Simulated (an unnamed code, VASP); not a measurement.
# K in VASP and in the unnamed code

```
K
1.0
     4.41442    0.00000    0.00000
    -0.00151    4.41905    0.00000
    -2.14573   -2.18730    8.01012
K
2
Direct
  0.36881 0.62096 0.75064
  0.63119 0.37904 0.24936
```

Alike in both runs: task single point; functional r2SCAN; k mesh 4 × 4 × 2; occupations gaussian, width 0.1 eV; no spin polarisation.

```csv
,VASP,unnamed code
version,VASP 6.6.1,unnamed code
potentials or method,"VASP PAW PBE potentials, release 64 (K_sv), cutoff 520 eV","scalar-relativistic, plane waves, PAW"
valence electrons in the cell,18,18
```

```csv
,VASP,unnamed code,unnamed code less VASP
gap on the k mesh at the Fermi level (eV),none,none,-
pressure (GPa),0.0,0.1,+0.02
"traceless stress, the component that is largest in VASP (GPa)",-0.24,-0.24,-0.002
```

VASP's potentials were made for PBE, not for r2SCAN. A gap of «none» marks a metal or a gap that the smearing closes. The functional is the same, so the differences come from potentials, cutoffs and numerics.

The k mesh is coarse, so the values compare programs but aren't converged.
